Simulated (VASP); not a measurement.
# Mg4C in VASP: notebook, part 2 of 2

VASP 6.6.1.

## 4. Single point, LDA

Contents of INCAR:

```
PREC = Accurate
ENCUT = 520
EDIFF = 1E-6
ISMEAR = 0
SIGMA = 0.1
LREAL = False
LASPH = True
NELM = 60
ALGO = Normal
ISIF = 2
LWAVE = False
LCHARG = True
LDIPOL = True
IDIPOL = 3
DIPOL = 0.5 0.5 0.379
LELF = True
LVHAR = True
LVACPOTAV = True
NBANDS = 14
```

Contents of KPOINTS:

```
regular mesh
0
Gamma
  9 9 1
```

Contents of POSCAR:

```
Mg4C
1.0
    3.1466128692      0.0000000000      0.0000000000
   -1.5733064346      2.7250466806      0.0000000000
    0.0000000000      0.0000000000     23.0605951812
Mg C
4 1
Direct
    0.6666666667      0.3333333333      0.1734560608
    0.3333333333      0.6666666667      0.2827092830
    0.6666666667      0.3333333333      0.3902185408
    0.3333333333      0.6666666667      0.5013138252
    1.0000000000      1.0000000000      0.5473669846
```

The run is started by

```console
$ cat potpaw_LDA.64/Mg/POTCAR potpaw_LDA.64/C/POTCAR > POTCAR
$ mpirun -np 1 vasp_std > vasp.out
```

Run time: 2.1 min. Hardware: 1 thread of AMD EPYC 7R13, shared host; peak memory 0.25 GiB.

Results (log left out):

* Free energy: -11.8996 eV
* Largest force: 0.059 eV/Å
* Band gap on the k mesh: zero (bands 6 and 7 overlap by 0.09 eV)

Forces in eV/Å, atoms in the order of the input:
```
Mg   0.000  0.000 -0.016
Mg   0.000  0.000 -0.017
Mg   0.000  0.000 -0.038
Mg   0.000  0.000  0.059
C    0.000  0.000  0.012
```

Levels at points of the mesh, in eV from the Fermi level:
| k point | band 3 | band 4 | band 5 | band 6 | band 7 | band 8 | band 9 | band 10 |
| --- | --- | --- | --- | --- | --- | --- | --- | --- |
| (0.00, 0.00, 0.00) | -5.62 | -3.92 | -2.07 | -0.46 | 1.45 | 1.45 | 1.78 | 3.57 |

## 5. Relaxation of the atoms, LDA

Contents of INCAR:

```
SYSTEM = Mg4C
  PREC = Accurate
  ENCUT = 520
  EDIFF = 1E-7
  ISMEAR = 0
  SIGMA = 0.1
  LREAL = .FALSE.
  LASPH = .TRUE.
  NELM = 60
  ALGO = Normal
  ISIF = 2
  LWAVE = .FALSE.
  LCHARG = .FALSE.
  LDIPOL = .TRUE.
  IDIPOL = 3
  DIPOL = 0.5 0.5 0.389
  GGA = CA
  IBRION = 2
  NSW = 36
  EDIFFG = -0.025
```

Contents of KPOINTS:

```
regular mesh
0
G
  9 9 1
  0 0 0
```

Contents of POSCAR:

```
Mg4C
1.0
    3.1466128692      0.0000000000      0.0000000000
   -1.5733064346      2.7250466806      0.0000000000
    0.0000000000      0.0000000000     23.0605951812
Mg C
4 1
Selective dynamics
Direct
    0.6666666667      0.3333333333      0.1734560608  F F F
    0.3333333333      0.6666666667      0.2827092830  F F F
    0.6666666667      0.3333333333      0.3902185408  F F F
    0.3333333333      0.6666666667      0.5013138252  F F F
    0.3333333333      0.6666666667      0.5958473783  F F T
```

Potentials or basis: VASP PAW LDA potentials, release 64 (Mg, C).

The run is started by

```console
$ cat potpaw_LDA.64/Mg/POTCAR potpaw_LDA.64/C/POTCAR > POTCAR
$ mpirun -np 1 vasp_std > vasp.out
```

OUTCAR:

```text
SYSTEM = Mg4C
   PREC = Accurate
   ENCUT = 520
   EDIFF = 1E-7
   ISMEAR = 0
   LREAL = .FALSE.
   LASPH = .TRUE.
   NELM = 60
   ISIF = 2
   GGA = CA
   IBRION = 2
   NSW = 36
   EDIFFG = -0.025

 ion  position               nearest neighbor table
   1  0.667  0.333  0.173-   2 3.11   2 3.11   2 3.11
   2  0.333  0.667  0.283-   3 3.07   3 3.07   3 3.07   1 3.11   1 3.11   1 3.11
   3  0.667  0.333  0.390-   2 3.07   2 3.07   2 3.07   4 3.14   4 3.14   4 3.14
   4  0.333  0.667  0.501-   5 2.18   3 3.14   3 3.14   3 3.14
   5  0.333  0.667  0.596-   4 2.18

  LATTYP: Found a hexagonal cell.
 ALAT       =     3.1466128692
 C/A-ratio  =     7.3287042734

  Lattice vectors:

 A1 = (   3.1466128692,   0.0000000000,   0.0000000000)
 A2 = (  -1.5733064346,   2.7250466806,   0.0000000000)
 A3 = (   0.0000000000,   0.0000000000,  23.0605951812)

Analysis of symmetry for initial positions (statically):
=====================================================================
 Subroutine PRICEL returns:
 Original cell was already a primitive cell.
[... 255 lines left out ...]
--------------------------------------- Ionic step        3  -------------------------------------------

 number of electron      12.0000000 magnetization

 dipolmoment           0.000000      0.000000      0.168253 electrons x Angstroem

 Free energy of the ion-electron system (eV)
  ---------------------------------------------------
  ext. energy  EPLUGINS =         0.00000000
  ---------------------------------------------------
  free energy    TOTEN  =       -10.27291551 eV

  energy without entropy =      -10.25157286  energy(sigma->0) =      -10.26224419

 E-fermi :  -1.5735     XC(G=0):  -5.2893

 val. band max:       -1.5823521973   @ k =   0.3333   0.2222   0.0000
 cond. band min:      -1.5557792767   @ k =   0.4444   0.0000   0.0000
 fundamental gap:      0.0265729205
 Fermi energy:        -1.5734618718

 k-point     1 :       0.0000    0.0000    0.0000
  band No.  band energies     occupation
      1     -10.9709      2.00000
      2      -8.3758      2.00000
      3      -7.4036      2.00000
      4      -5.9385      2.00000
      5      -4.0563      2.00000
      6      -2.6572      2.00000
      7      -0.8211      0.00000
      8       0.7449      0.00000
      9       0.7449      0.00000
     10       1.1027      0.00000
[... 131 lines left out ...]
 k-point    12 :       0.3333    0.3333    0.0000
  band No.  band energies     occupation
      1      -9.0699      2.00000
      2      -2.4653      2.00000
      3      -2.4506      2.00000
      4      -1.9691      2.00000
      5      -1.8846      1.99999
      6      -1.8780      1.99998
      7      -1.4035      0.01621
      8      -1.0871      0.00000
      9      -0.9718      0.00000
     10      -0.6870      0.00000

------------------------ aborting loop because EDIFF is reached ----------------------------------------

 vacuum level on the upper side and lower side of the slab       (xc-potential included)         1.598        -1.923

  FORCE on cell =-STRESS in cart. coord.  units (eV):
  Direction    XX          YY          ZZ          XY          YZ          ZX
  --------------------------------------------------------------------------------------
  -------------------------------------------------------------------------------------
  Total       -2.9266331     -2.9266331      0.1491362      0.0000000      0.0000000      0.0000000
  in kB      -23.7132507    -23.7132507      1.2083864      0.0000000      0.0000000      0.0000000
  external PRESSURE =     -15.4060383 kB  Pullay stress =       0.0000000 kB
[... 20 lines left out ...]
  FREE ENERGIE OF THE ION-ELECTRON SYSTEM (eV)
  ---------------------------------------------------
  free  energy   TOTEN  =       -10.2729155125 eV

  energy  without entropy=      -10.2515728612  energy(sigma->0) =      -10.26224419

 reached required accuracy - stopping structural energy minimisation

 vacuum level on the upper side and lower side of the slab         5.688         2.076
```

Wall time 2.7 min (1 thread of AMD EPYC 7R13, shared host); peak memory 0.26 GiB.

Results:

* Free energy: -10.2729 eV
* Energy gained by relaxing: 3.0 meV/atom
* Ionic steps: 3
* Band gap on the k mesh: zero (bands 6 and 7 overlap by 0.03 eV)

Step by step:
```tsv
step	energy change (eV)	largest force on free atoms (eV/Å)	pressure (GPa)
1	0.0000	0.4363	-1.82
2	-0.0079	0.3108	-1.74
3	-0.0150	0.0053	-1.54
```

Final structure:
```
Mg C
1.0
     3.14661    0.00000    0.00000
    -1.57331    2.72505    0.00000
     0.00000    0.00000   23.06060
Mg C
4 1
Direct
  0.66667 0.33333 0.17346
  0.33333 0.66667 0.28271
  0.66667 0.33333 0.39022
  0.33333 0.66667 0.50131
  0.33333 0.66667 0.59299
```

## 6. The runs side by side

```csv
task,cell,atoms held fixed (from 0),atoms held along some axes (from 0),gap on the mesh (eV),largest force (eV/Å)
single point,"as given, atomic positions A",-,-,none,0.04
single point,"as given, atomic positions B",-,-,none,0.08
single point,"as given, atomic positions C",-,-,none,0.06
relaxation of the atoms,"atoms relaxed, atomic positions D","[0, 1, 2, 3]",atom 4 along a and b,none,-
```

Alike in all rows: level LDA; potentials or basis VASP PAW LDA potentials, release 64 (Mg, C); no spin polarisation; k mesh 9 × 9 × 1; cutoff (eV) 520; smearing gaussian 0.1 eV.

Total energies depend on the potentials used, so only differences within one code and one set of settings carry meaning.

The gap in the log of VASP goes by the Fermi energy; the results here count the filled bands.